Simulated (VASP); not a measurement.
Sn, 2 atoms in the cell. Symmetry: Fd-3m, No. 227, cubic system. The conventional cell has a = 6.595 Å, b = 6.595 Å, c = 6.595 Å, α = 90.00°, β = 90.00°, γ = 90.00°. Sn (site symmetry -43m) has 4 Sn at 2.86 Å within 3.8 Å. This isn't the form of Sn at room conditions, which is tetragonal (white tin). This cell differs from its parent crystal: strained.

| Property | Result |
| --- | --- |
| Program | VASP 6.6.1 |
| Task | single point |
| Functional | LDA |
| Potentials or basis | VASP PAW LDA potentials, release 64 (Sn_d) |
| Cutoff | 500 eV |
| k mesh | 12 × 12 × 12 |
| Occupations | gaussian, width 0.1 eV |
| Spin | no spin polarisation |
| Dipole correction | no |
| Further INCAR settings | ALGO = Normal; EDIFF = 1e-06; NBANDS = 21 |

Potentials or basis: VASP PAW LDA potentials, release 64 (Sn_d).

Run with:

```bash
$ cat potpaw_LDA.64/Sn_d/POTCAR > POTCAR
$ mpirun -np 1 vasp_std > vasp.out
```

Hardware: 1 thread of Intel Xeon 8259CL (shared host).

Q: How long does it take, and how much memory?

A: Wall time 2.1 min on 1 thread of Intel Xeon 8259CL, with other jobs on the host, peak memory 0.22 GiB. Counts: scf iterations 11, k points 72.
